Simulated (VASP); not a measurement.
**W: relaxation of cell and atoms with PBEsol**

W:

```xyz
1
Lattice="-1.5767 1.5767 1.5767 1.5767 -1.5767 1.5767 1.5767 1.5767 -1.5767" Properties=species:S:1:pos:R:3 pbc="T T T"
W     0.0000    0.0000    0.0000
```

```yaml
Program: VASP 6.6.1
Task: relaxation of cell and atoms
Functional: PBEsol
Potentials_or_basis: VASP PAW PBE potentials, release 64 (W_sv)
Cutoff: 500 eV
k_mesh: 16 × 16 × 16
Occupations: fermi-dirac, width 0.15 eV
Spin: no spin polarisation
Dipole_correction: no
Further_INCAR_settings: ALGO = Normal; EDIFF = 1e-07; IBRION = 2; EDIFFG = -0.001; NSW = 80; ISIF = 3
```

| Item | Value |
| --- | --- |
| Relaxed volume | 15.72 Å³/atom |
| Relaxed cell | a = 2.733 Å, b = 2.733 Å, c = 2.733 Å, α = 109.47°, β = 109.47°, γ = 109.47° |
| Space group after relaxing (to 0.1 Å) | Im-3m (No. 229) |
| Energy gained by relaxing | 0.1 meV/atom |
| Ionic steps | 3 |
| Pressure after relaxing | 0.0 GPa |
| Band gap on the k mesh | zero (bands 7 and 8 overlap by 6.49 eV) |

Step by step:
| step | energy change (eV) | largest force (eV/Å) | pressure (GPa) | volume (Å³) |
| --- | --- | --- | --- | --- |
| 1 | 0.0000 | 0.0000 | 0.83 | 15.68 |
| 2 | 0.0013 | 0.0000 | -2.93 | 15.86 |
| 3 | -0.0001 | 0.0000 | 0.01 | 15.72 |

Final structure:
```xyz
1
Lattice="-1.5780 1.5780 1.5780 1.5780 -1.5780 1.5780 1.5780 1.5780 -1.5780" Properties=species:S:1:pos:R:3 pbc="T T T"
W     0.0000    0.0000    0.0000
```

Levels at points of the mesh, in eV from the Fermi level:
```tsv
k point	band 3	band 4	band 5	band 6	band 7	band 8	band 9	band 10	band 11
(0.00, 0.00, 0.00)	-37.66	-37.66	-9.68	-1.23	-1.23	-1.23	2.27	2.27	14.58
(0.50, 0.00, 0.00)	-38.09	-37.67	-6.33	-3.60	0.74	2.18	3.17	6.26	11.23
(0.50, 0.50, 0.50)	-38.59	-38.59	-5.90	-5.90	5.26	5.26	5.26	8.34	8.34
```

It took 26 s on 1 thread of Intel Xeon 8481C, with other jobs on the host, peak memory 0.15 GiB.

Caveat: the PAW data sets were made with another functional, which shifts forces and pressure a little; spin-orbit coupling is left out, which moves the levels of the heavy elements.
